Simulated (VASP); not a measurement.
Input of a VASP 6.6.1 run:

File INCAR:

```
  ALGO = Normal
  EDIFF = 1E-6
  ENCUT = 600
  GGA = PE
  GGA_COMPAT = F
  ISIF = 2
  ISMEAR = 0
  LASPH = T
  LCHARG = T
  LELF = T
  LREAL = F
  LVHAR = T
  LWAVE = F
  NBANDS = 26
  NELM = 120
  PREC = Accurate
  SIGMA = 0.01
```

KPOINTS

```
k-points
0
Gamma
  12 12 6
```

POSCAR

```
GaN
1.0
    3.2183708026      0.0000000000      0.0000000000
   -1.6091854013      2.7871908738      0.0000000000
    0.0000000000      0.0000000000      5.2431683762
Ga N
2 2
Direct
    0.6666666667      0.3333333333      0.4991348587
    0.3333333333      0.6666666667      0.9991348587
    0.6666666667      0.3333333333      0.8758651413
    0.3333333333      0.6666666667      0.3758651413
```

Potentials or basis: VASP PAW PBE potentials, release 64 (Ga_d, N).

Command:

```sh
$ cat potpaw_PBE.64/Ga_d/POTCAR potpaw_PBE.64/N/POTCAR > POTCAR
$ mpirun -np 1 vasp_std > vasp.out
```

Problem. Predict the pressure.

Solution. 0.0 GPa.

Problem. What does it give for the band gap on the k mesh?

Solution. 1.72 eV.

Cost: the PBE single point behind this (4 atoms in its input) needed 74 s on one MPI rank of virtual AMD Turin. The host was shared with other jobs.
